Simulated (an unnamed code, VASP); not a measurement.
## One calculation of ScSi2, two programs

The input INCAR:

```
PREC = Accurate ; ENCUT = 520
EDIFF = 1E-6 ; ISMEAR = -1
SIGMA = 0.05 ; LREAL = False
LASPH = True ; NELM = 80
ALGO = Normal ; ISIF = 2
LWAVE = False ; LCHARG = False
GGA = PS ; NBANDS = 16
```

KPOINTS

```
regular mesh
0
Gamma
  13 13 11
```

File POSCAR:

```
ScSi2
1.0
    3.6233987235      0.0000000000      0.0000000000
   -1.8116993618      3.1379553426      0.0000000000
    0.0000000000      0.0000000000      3.8700000000
Sc Si
1 2
Direct
    0.0000000000      0.0000000000      0.0000000000
    0.3333333333      0.6666666667      0.5000000000
    0.6666666667      0.3333333333      0.5000000000
```

Input for the unnamed code:

```yaml
crystal:
  lattice:
    - [3.6233987235, 0.0, 0.0]
    - [-1.8116993618, 3.1379553426, 0.0]
    - [0.0, 0.0, 3.87]
  atoms:
    - { symbol: Sc, position: [0.0, 0.0, 0.0] }
    - { symbol: Si, position: [0.3333333333, 0.6666666667, 0.5] }
    - { symbol: Si, position: [0.6666666667, 0.3333333333, 0.5] }
kpoints:
  mp_grid: { grid: [13, 13, 11] }
  band_path:
    path:
      - [0.0, 0.0, 0.0]
      - [0.5, 0.0, 0.0]
      - [0.3333333333, 0.3333333333, 0.0]
      - [0.0, 0.0, 0.0]
      - [0.0, 0.0, 0.5]
      - [0.5, 0.0, 0.5]
      - [0.3333333333, 0.3333333333, 0.5]
      - [0.0, 0.0, 0.5]
      - [0.5, 0.0, 0.5]
    npoints: 5
scf:
  occupations: { method: fermi_dirac, width: 0.05 }
hamiltonian:
  xc: pbesol
  pseudopotentials: { kind: all_electron, lapw: { basis_error: 0.001 } }
output:
  forces: true
  stress: true
  eigenvalues: true
```

Change from the starting cell: equal xx and yy strain of -1 %.

Alike in both runs: task single point; functional PBEsol; k mesh 13 × 13 × 11; occupations fermi-dirac, width 0.05 eV; no spin polarisation.

|  | VASP | unnamed code |
| --- | --- | --- |
| version | VASP 6.6.1 | unnamed code |
| potentials or method | VASP PAW PBE potentials, release 64 (Sc_sv, Si), cutoff 520 eV | all-electron LAPW, scalar-relativistic |

The unnamed code gave:

* pressure (GPa): 26.4
* traceless stress, the component that is largest in VASP (GPa): -28.08

Task: What did VASP give for the same quantities?

Result: Pressure (GPa): 26.9; traceless stress, the component that is largest in VASP (GPa): -28.24.

VASP's potentials were made for PBE, not for PBEsol. The unnamed code ran all-electron here, and VASP with PAW potentials.

Run times:

- unnamed code: 46 s of wall time on 1 thread of an Arm Neoverse V1, started by `dft run input.yaml --threads 1 --pin off --max-ram 4096MiB --backend cpu --events-out ev --progress --plain --runs-dir out`.

Each run was timed once on a host shared with other jobs, which can slow it. A run may also have computed things that aren't shown. The unnamed code was a development build.
